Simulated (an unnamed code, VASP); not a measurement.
**Pt in VASP and in the unnamed code**

```xyz
1
Lattice="0.2977 2.0743 2.0743 2.0743 0.2977 2.0743 2.0743 2.0743 0.2977" Properties=species:S:1:pos:R:3 pbc="T T T"
Pt    0.0000    0.0000    0.0000
```

Change from the starting cell: equal engineering shear yz, xz and xy +0.1500, equal normal strain along x, y and z -0.0300.

Alike in both runs: task single point; functional PBE; k mesh 20 × 20 × 20; occupations gaussian, width 0.15 eV; no spin polarisation.

|  | VASP | unnamed code |
| --- | --- | --- |
| version | VASP 6.6.1 | unnamed code |
| potentials or method | VASP PAW PBE potentials, release 64 (Pt) | scalar-relativistic, plane waves, PAW |
| plane-wave cutoff (eV) | 520 | 420 |
| valence electrons in the cell | 10 | 18 |

|  | VASP | unnamed code | unnamed code less VASP |
| --- | --- | --- | --- |
| gap on the k mesh at the Fermi level (eV) | none | none | - |
| pressure (GPa) | 58.8 | 59.4 | +0.61 |
| traceless stress, the component that is largest in VASP (GPa) | -27.22 | -27.27 | -0.050 |

A gap of «none» marks a metal or a gap that the smearing closes. Both programs put the cell under a high pressure, so it lies far from rest at this level. VASP's potentials hold 10 valence electrons a cell and the unnamed code's 18, so a difference there can come from the potentials and not from the codes.

Spin-orbit coupling is off throughout.

Cost of the runs:

|  | VASP | unnamed code |
| --- | --- | --- |
| wall time | not given | 18 s |
| run on | 1 core | 1 thread |
| processor | Intel Xeon Platinum 8259CL (Skylake/Cascade Lake) | Arm Neoverse N1 |
| launch command | `mpirun -np 1 vasp_std > vasp.out` | `dft run input.yaml --threads 1 --pin off --max-ram 2048MiB --backend cpu --events-out ev --progress --plain --runs-dir out` |

Each time is that of a single run on a shared host, so it is rough. A run may also have computed things that aren't shown. The unnamed code was a development build. These times show the scale of the cost.
